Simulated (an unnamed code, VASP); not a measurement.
# TiO2: VASP beside the unnamed code

```
Ti O
1.0
    -1.89942    1.89942    4.85021
     1.89942   -1.89942    4.85021
     1.89942    1.89942   -4.85021
Ti O
2 4
Direct
  0.00000 0.00000 0.00000
  0.75000 0.25000 0.50000
  0.20646 0.20646 0.00000
  0.95646 0.45646 0.50000
  0.54354 0.04354 0.50000
  0.79354 0.79354 0.00000
```

Alike in both runs: functional PBE; k mesh 10 × 10 × 10; no spin polarisation.

The unnamed code relaxed the structure, and its values are those at the end. VASP's run is a single point on that final structure, the one shown.

```csv
,VASP,unnamed code
version,VASP 6.6.1,unnamed code
potentials or method,"VASP PAW PBE potentials, release 64 (Ti_sv, O)","scalar-relativistic, plane waves, PAW"
plane-wave cutoff (eV),520,420
occupations,"gaussian, width 0.01 eV",fixed
valence electrons in the cell,48,48
```

```csv
,VASP,unnamed code,unnamed code less VASP
gap on the k mesh at the Fermi level (eV),2.11,2.14,+0.024
least direct gap on the mesh (eV),2.41,2.43,+0.021
pressure (GPa),0.7,0.0,-0.66
rms of the force components (eV/Å),0.009,0.000,-0.0087
```

Cost of the runs:

- unnamed code: 125 s of wall time on 1 thread of an Intel Xeon Platinum 8259CL (Skylake/Cascade Lake), started by `dft run input.yaml --threads 1 --pin off --max-ram 2560MiB --backend cpu --events-out ev --progress --plain --runs-dir out`.

Each time is that of a single run on a host shared with other jobs, which can slow it. The unnamed code's time covers its whole relaxation, of 6 steps. The unnamed code was a development build. These times show the scale of the cost.
